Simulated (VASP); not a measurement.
# Bi (I4/mmm) in VASP: further runs

The runs below take Bi through single point, with PBEsol+D3(BJ).

Program: VASP 6.6.1. These are calculated values, not measurements. Logs are shortened: lines on timing, memory, paths and dates and some standing lists are left out, and cuts for length are marked.

### 1 The cell of the first run

The structure is tetragonal, space group I4/mmm (No. 139). The conventional cell has a = 4.047 Å, b = 4.047 Å, c = 3.756 Å, α = 90.00°, β = 90.00°, γ = 90.00°. Within 4.5 Å of Bi (site symmetry 4/mmm) lie 14 Bi at 3.42 to 4.05 Å.

### 2 Single point, PBEsol+D3(BJ) (30.76 Å³/atom)

File INCAR:

```
SYSTEM = Bi
PREC = Accurate
ENCUT = 520
EDIFF = 1E-7
ISMEAR = 0
SIGMA = 0.15
LREAL = .False.
LASPH = .True.
NELM = 60
ALGO = Fast
ISIF = 2
LWAVE = .False.
LCHARG = .False.
GGA = PS
IVDW = 12
NBANDS = 14
```

File KPOINTS:

```
regular mesh
0
Gamma
  18 18 18
  0 0 0
```

File POSCAR:

```
Bi
1.0
   -2.0236506155      2.0236506155      1.8779477711
    2.0236506155     -2.0236506155      1.8779477711
    2.0236506155      2.0236506155     -1.8779477711
Bi
1
Direct
    0.0000000000      0.0000000000      0.0000000000
```

Potentials or basis: VASP PAW PBE potentials, release 64 (Bi_d).

Started as:

```
cat potpaw_PBE.64/Bi_d/POTCAR > POTCAR
mpirun -np 1 vasp_std > vasp.out
```

OUTCAR:

```text
SYSTEM = Bi
   PREC = Accurate
   ENCUT = 520
   EDIFF = 1E-7
   ISMEAR = 0
   LREAL = .False.
   LASPH = .True.
   NELM = 60
   ISIF = 2
   GGA = PS
   IVDW = 12
 IVDW          = 12

 ion  position               nearest neighbor table
   1  0.000  0.000  0.000-

  LATTYP: Found a body centered tetragonal cell.
 ALAT       =     4.0473012310
 C/A-ratio  =     0.9280000000

  Lattice vectors:

 A1 = (  -2.0236506155,   2.0236506155,   1.8779477711)
 A2 = (   2.0236506155,  -2.0236506155,   1.8779477711)
 A3 = (   2.0236506155,   2.0236506155,  -1.8779477711)

Analysis of symmetry for initial positions (statically):
=====================================================================
 Subroutine PRICEL returns:
 Original cell was already a primitive cell.

 Routine SETGRP: Setting up the symmetry group for a
 body centered tetragonal supercell.

 Subroutine GETGRP returns: Found 16 space group operations
 (whereof 16 operations were pure point group operations)
 out of a pool of 16 trial point group operations.

The static configuration has the point symmetry D_4h.

Analysis of symmetry for dynamics (positions and initial velocities):
=====================================================================
 Subroutine PRICEL returns:
 Original cell was already a primitive cell.

 Routine SETGRP: Setting up the symmetry group for a
 body centered tetragonal supercell.

 Subroutine GETGRP returns: Found 16 space group operations
 (whereof 16 operations were pure point group operations)
 out of a pool of 16 trial point group operations.

The dynamic configuration has the point symmetry D_4h.

 Subroutine INISYM returns: Found 16 space group operations
 (whereof 16 operations are pure point group operations),
 and found     1 'primitive' translations

----------------------------------------------------------------------------------------

                                     Primitive cell

  volume of cell :      30.7620

  direct lattice vectors                    reciprocal lattice vectors
    -2.023650615  2.023650615  1.877947771     0.000000000  0.247078224  0.266248086
     2.023650615 -2.023650615  1.877947771     0.247078224  0.000000000  0.266248086
     2.023650615  2.023650615 -1.877947771     0.247078224  0.247078224  0.000000000

  length of vectors
     3.423012045  3.423012045  3.423012045     0.363229531  0.363229531  0.349421375

  position of ions in fractional coordinates (direct lattice)
     0.000000000  0.000000000  0.000000000

[... 85 lines left out ...]
   PSTRESS=    0.0 pullay stress
   NELECT =      15.0000    total number of electrons
   NUPDOWN=      -1.0000    fix difference up-down
   EMIN   =  10.00;   EMAX   =-10.00  energy-range for DOS
   EFERMI =   0.00;   METHOD = LEGACY
   ISMEAR =     0;   SIGMA  =   0.15  broadening in eV -4-tet -1-fermi 0-gaus
   EFERMI_NEDOS =   21; number of points for ismear=-14 and -15
   IALGO  =     68    algorithm
   IMIX   =      4    mixing-type and parameters
     AMIX     =   0.40;   BMIX     =  1.00
     AMIX_MAG =   1.60;   BMIX_MAG =  1.00
  volume/ion in A,a.u.               =      30.76       207.59
  Fermi-wavevector in a.u.,A,eV,Ry     =   1.288547  2.435001 22.590493  1.660354
  Thomas-Fermi vector in A             =   2.420494
   LORBIT       =      0    0 simple, 1 ext, 2 COOP (PROOUT), +10 PAW based schemes
   GGA     = PS    functional components
   LHFCALC =     F    Hartree Fock is set to
   AEXX    =    0.0000 exact exchange contribution
   IVDW    =    12    specifies the selected vdW correction
   LEPSILON=     F    determine dielectric tensor
   LRPA    =     F    only Hartree local field effects (RPA)
 non-spin polarized calculation
 RMM-DIIS sequential band-by-band and
 Gauss-broadening in eV      SIGMA  =   0.15
  energy-cutoff  :      520.00
  volume of cell :       30.76
 maximum number of plane-waves:       851
 NGX is ok and might be reduce to    28

 number of electron      15.0000005 magnetization

 Free energy of the ion-electron system (eV)
  ---------------------------------------------------
  ext. energy  EPLUGINS =         0.00000000
  ---------------------------------------------------
  free energy    TOTEN  =        -4.21569877 eV

  energy without entropy =       -4.20851132  energy(sigma->0) =       -4.21210505

 E-fermi :   7.8912     XC(G=0): -10.4936

 val. band max:        7.8624282365   @ k =  -0.1667   0.5000   0.1111
 cond. band min:       7.8925590499   @ k =  -0.3889   0.3889   0.2778
 fundamental gap:      0.0301308134
 Fermi energy:         7.8911847387

 k-point     1 :       0.0000    0.0000    0.0000
  band No.  band energies     occupation
      1     -15.0793      2.00000
      2     -15.0571      2.00000
      3     -15.0571      2.00000
      4     -14.9546      2.00000
      5     -14.9179      2.00000
      6      -5.7256      2.00000
      7      12.9079      0.00000
      8      12.9079      0.00000
      9      13.3776      0.00000
     10      17.0454      0.00000
     11      18.2033      0.00000
     12      18.2033      0.00000
     13      18.7534      0.00000
     14      19.0309      0.00000
[... 377 lines left out ...]
      1     -15.0807      2.00000
      2     -15.0433      2.00000
      3     -14.9910      2.00000
      4     -14.9546      2.00000
      5     -14.9305      2.00000
      6      -4.9897      2.00000
      7       8.7591      0.00000
      8      11.0615      0.00000
      9      12.1557      0.00000
     10      15.7463      0.00000
     11      16.8359      0.00000
     12      18.5983      0.00000
     13      20.0133      0.00000
     14      21.2510      0.00000

 [... further k-points ...]

------------------------ aborting loop because EDIFF is reached ----------------------------------------

 Edisp (eV)   -0.52968

 E8    (eV) :    -0.3788

  FORCE on cell =-STRESS in cart. coord.  units (eV):
  Direction    XX          YY          ZZ          XY          YZ          ZX
  --------------------------------------------------------------------------------------
  -------------------------------------------------------------------------------------
  Total      -0.85969    -0.85969    -0.73642     0.00000     0.00000     0.00000
  in kB     -44.77510   -44.77510   -38.35516     0.00000     0.00000     0.00000
  external pressure =      -42.64 kB  Pullay stress =        0.00 kB

 VOLUME and BASIS-vectors are now :
 -----------------------------------------------------------------------------
  energy-cutoff  :      520.00
  volume of cell :       30.76
      direct lattice vectors                 reciprocal lattice vectors
    -2.023650615  2.023650615  1.877947771     0.000000000  0.247078224  0.266248086
     2.023650615 -2.023650615  1.877947771     0.247078224  0.000000000  0.266248086
     2.023650615  2.023650615 -1.877947771     0.247078224  0.247078224  0.000000000

 POSITION                                       TOTAL-FORCE (eV/Angst)
 -----------------------------------------------------------------------------------
      0.00000      0.00000      0.00000         0.000000      0.000000     -0.000000
 -----------------------------------------------------------------------------------
    total drift:                               -0.000000     -0.000000     -0.000000

  FREE ENERGIE OF THE ION-ELECTRON SYSTEM (eV)
  ---------------------------------------------------
  free  energy   TOTEN  =        -4.7453788908 eV

  energy  without entropy=       -4.7381914412  energy(sigma->0) =       -4.74178517
```

stdout:

```text
POSCAR found type information on POSCAR Bi
 POSCAR found :  1 types and       1 ions
 scaLAPACK will be used
 -----------------------------------------------------------------------------
|                                                                             |
[... 27 lines left out ...]
WARNING in EDDRMM: call to ZHEGV failed, returncode =   6  3     11
 num prob  num prob WARNING in EDDRMM: call to ZHEGV failed, returncode =   6  3     12
WARNING in EDDRMM: call to ZHEGV failed, returncode =   6  3     11
 num prob WARNING in EDDRMM: call to ZHEGV failed, returncode =   6  3     12
WARNING in EDDRMM: call to ZHEGV failed, returncode =   8  4     12
 num prob  num prob  num prob  num prob  num prob  num prob  num prob  num prob  num prob WARNING in EDDRMM: call to ZHEGV failed, returncode =   6  3     14
 num prob  num prob  num prob  num prob WARNING in EDDRMM: call to ZHEGV failed, returncode =   8  4     13
```

Run time: 4.7 min. Hardware: 1 thread of Intel Xeon Platinum 8375C at 2.90GHz (Ice Lake), shared host; peak memory 0.31 GiB.

Results:

```yaml
Free_energy: -4.7454 eV
Pressure: -4.3 GPa
Band_gap_on_the_k_mesh: zero (an odd number of electrons rules out a gap without spin polarisation)
Dispersion_energy_per_atom: -0.530 eV
```

Stress tensor (GPa, compression positive):
```
-4.48  0.00  0.00
 0.00 -4.48  0.00
 0.00  0.00 -3.84
```

Levels at points of the mesh, in eV from the Fermi level:
```csv
k point,band 4,band 5,band 6,band 7,band 8,band 9,band 10,band 11
"(0.00, 0.00, 0.00)",-22.85,-22.81,-13.62,5.02,5.02,5.49,9.15,10.31
"(0.50, 0.00, 0.00)",-22.81,-22.74,-10.38,-5.09,1.38,3.09,5.72,7.24
"(0.50, 0.50, 0.00)",-22.83,-22.75,-10.71,-5.25,2.17,4.22,6.66,8.41
"(0.50, 0.50, 0.50)",-22.76,-22.75,-8.41,-2.22,-2.22,-0.97,3.20,3.94
```

Caveat: the cell stands under tension; the PAW data sets were made with another functional, which shifts forces and pressure a little; spin-orbit coupling is left out, which moves the levels of the heavy elements.

### 3 Single point, PBEsol+D3(BJ) (30.76 Å³/atom)

File INCAR:

```
SYSTEM = Bi
PREC = Accurate ; ENCUT = 520
EDIFF = 1E-6 ; ISMEAR = 0
SIGMA = 0.15 ; LREAL = .False.
LASPH = .True. ; NELM = 100
ALGO = Fast ; ISIF = 2
LWAVE = .False. ; LCHARG = .False.
GGA = PS ; IVDW = 12
NBANDS = 14
```

KPOINTS is that of step 2.

File POSCAR:

```
Bi
1.0
   -1.8317423115      1.8317423115      2.2920591543
    1.8317423115     -1.8317423115      2.2920591543
    1.8317423115      1.8317423115     -2.2920591543
Bi
1
Direct
    0.0000000000      0.0000000000      0.0000000000
```

Potentials or basis: VASP PAW PBE potentials, release 64 (Bi_d).

Started as:

```
cat potpaw_PBE.64/Bi_d/POTCAR > POTCAR
mpirun -np 1 vasp_std > vasp.out
```

OUTCAR:

```text
SYSTEM = Bi
   PREC = Accurate
   ENCUT = 520
   EDIFF = 1E-6
   ISMEAR = 0
   LREAL = .False.
   LASPH = .True.
   NELM = 100
   ISIF = 2
   GGA = PS
   IVDW = 12
 IVDW          = 12

 ion  position               nearest neighbor table
   1  0.000  0.000  0.000-

  LATTYP: Found a body centered tetragonal cell.
 ALAT       =     3.6634846230
 C/A-ratio  =     1.2513000000

  Lattice vectors:

 A1 = (  -1.8317423115,   1.8317423115,   2.2920591543)
 A2 = (   1.8317423115,  -1.8317423115,   2.2920591543)
[... 592 lines left out ...]

------------------------ aborting loop because EDIFF is reached ----------------------------------------

 Edisp (eV)   -0.53005

 E8    (eV) :    -0.3792

  FORCE on cell =-STRESS in cart. coord.  units (eV):
  Direction    XX          YY          ZZ          XY          YZ          ZX
  --------------------------------------------------------------------------------------
  -------------------------------------------------------------------------------------
  Total      -0.66155    -0.66155    -1.00418     0.00000     0.00000     0.00000
  in kB     -34.45559   -34.45559   -52.30087     0.00000     0.00000     0.00000
  external pressure =      -40.40 kB  Pullay stress =        0.00 kB

 VOLUME and BASIS-vectors are now :
 -----------------------------------------------------------------------------
  energy-cutoff  :      520.00
  volume of cell :       30.76
      direct lattice vectors                 reciprocal lattice vectors
    -1.831742311  1.831742311  2.292059154     0.000000000  0.272964159  0.218144457
     1.831742311 -1.831742311  2.292059154     0.272964159  0.000000000  0.218144457
     1.831742311  1.831742311 -2.292059154     0.272964159  0.272964159  0.000000000

 POSITION                                       TOTAL-FORCE (eV/Angst)
 -----------------------------------------------------------------------------------
      0.00000      0.00000      0.00000         0.000000     -0.000000     -0.000000
 -----------------------------------------------------------------------------------
    total drift:                               -0.000000     -0.000000     -0.000000

  FREE ENERGIE OF THE ION-ELECTRON SYSTEM (eV)
  ---------------------------------------------------
  free  energy   TOTEN  =        -4.7094645232 eV

  energy  without entropy=       -4.7008735831  energy(sigma->0) =       -4.70516905
```

stdout:

```text
POSCAR found type information on POSCAR Bi
 POSCAR found :  1 types and       1 ions
 scaLAPACK will be used
 -----------------------------------------------------------------------------
|                                                                             |
|                                                                             |
|     You enforced a specific xc type in the INCAR file but a different       |
|     I HOPE YOU KNOW WHAT YOU ARE DOING!                                     |
|                                                                             |
 -----------------------------------------------------------------------------

 LDA part: xc-table for (Slater+PW92), standard interpolation
 POSCAR, INCAR and KPOINTS ok, starting setup
 FFT: planning ... GRIDC
 FFT: planning ... GRID_SOFT
 FFT: planning ... GRID
 WAVECAR not read
 entering main loop
WARNING in EDDRMM: call to ZHEGV failed, returncode =   8  4     12
WARNING in EDDRMM: call to ZHEGV failed, returncode =   6  3     14
WARNING in EDDRMM: call to ZHEGV failed, returncode =   8  4     12
WARNING in EDDRMM: call to ZHEGV failed, returncode =   8  4     12
```

Wall time 3.1 min (1 thread of Intel Xeon Platinum 8375C at 2.90GHz (Ice Lake), shared host); peak memory 0.3 GiB.

Results:

- Free energy: -4.7095 eV
- Pressure: -4.0 GPa
- Band gap on the k mesh: zero (an odd number of electrons rules out a gap without spin polarisation)
- Dispersion energy per atom: -0.530 eV

Caveat: the cell stands under tension; the PAW data sets were made with another functional, which shifts forces and pressure a little; spin-orbit coupling is left out, which moves the levels of the heavy elements.

### 4 Single point, PBEsol+D3(BJ) (31.90 Å³/atom)

This run uses another cell than the first one, of 31.90 Å³/atom.

File INCAR:

```
SYSTEM = Bi
  ALGO = Fast
  EDIFF = 1E-7
  ENCUT = 520
  GGA = PS
  ISIF = 2
  ISMEAR = 0
  IVDW = 12
  LASPH = .TRUE.
  LCHARG = .FALSE.
  LREAL = .FALSE.
  LWAVE = .FALSE.
  NBANDS = 14
  NELM = 60
  PREC = Accurate
  SIGMA = 0.15
```

File KPOINTS:

```
k-points
0
G
  18 18 18
  0 0 0
```

File POSCAR:

```
Bi
1.0
   -2.0999716330      2.0999716330      1.8084955703
    2.0999716330     -2.0999716330      1.8084955703
    2.0999716330      2.0999716330     -1.8084955703
Bi
1
Direct
    0.0000000000      0.0000000000      0.0000000000
```

Started as:

```
cat potpaw_PBE.64/Bi_d/POTCAR > POTCAR
mpirun -np 1 vasp_std > vasp.out
```

Wall time 3.2 min (1 thread of Intel Xeon Platinum 8375C at 2.90GHz (Ice Lake), shared host); peak memory 0.31 GiB.

It converged, with:

```yaml
Free_energy: -4.7045 eV
Pressure: -5.6 GPa
Band_gap_on_the_k_mesh: zero (an odd number of electrons rules out a gap without spin polarisation)
Dispersion_energy_per_atom: -0.510 eV
```

Stress tensor (GPa, compression positive):
```
-5.61  0.00  0.00
 0.00 -5.61  0.00
 0.00  0.00 -5.45
```

Levels at points of the mesh, in eV from the Fermi level:
```
           k point  band 4  band 5  band 6  band 7  band 8  band 9  band 10  band 11
(0.00, 0.00, 0.00)  -22.92  -22.84  -13.43    4.42    4.42    5.56     8.37     9.79
(0.50, 0.00, 0.00)  -22.84  -22.79  -10.25   -4.89    1.13    2.57     5.34     6.82
(0.50, 0.50, 0.00)  -22.87  -22.80  -10.91   -5.17    2.70    4.65     7.20     9.17
(0.50, 0.50, 0.50)  -22.81  -22.78   -8.76   -2.51   -2.51   -0.02     2.94     4.55
```

Caveat: the cell stands under tension; the PAW data sets were made with another functional, which shifts forces and pressure a little; spin-orbit coupling is left out, which moves the levels of the heavy elements.

### 5 Summary

| cell | further INCAR settings | gap on the mesh (eV) | pressure (GPa) |
| --- | --- | --- | --- |
| a = 3.423 Å, angles 107.5, 107.5, 113.5°, 1 atom | ALGO = Fast; EDIFF = 1e-07; NBANDS = 14 | none | -4.3 |
| a = 3.459 Å, angles 116.0, 116.0, 97.0°, 1 atom | ALGO = Fast; EDIFF = 1e-06; NBANDS = 14 | none | -4.0 |
| a = 3.477 Å, angles 105.7, 105.7, 117.3°, 1 atom | ALGO = Fast; EDIFF = 1e-07; NBANDS = 14 | none | -5.6 |

Alike in all rows: task single point; level PBEsol+D3(BJ); potentials or basis VASP PAW PBE potentials, release 64 (Bi_d); no spin polarisation; k mesh 18 × 18 × 18; cutoff (eV) 520; smearing gaussian 0.15 eV.

Caveats: the cell stands under tension; the PAW data sets were made with another functional, which shifts forces and pressure a little; spin-orbit coupling is left out, which moves the levels of the heavy elements.

Absolute energies hang on the potentials; compare differences alone.

The gap in the log of VASP goes by the Fermi energy; the results here count the filled bands.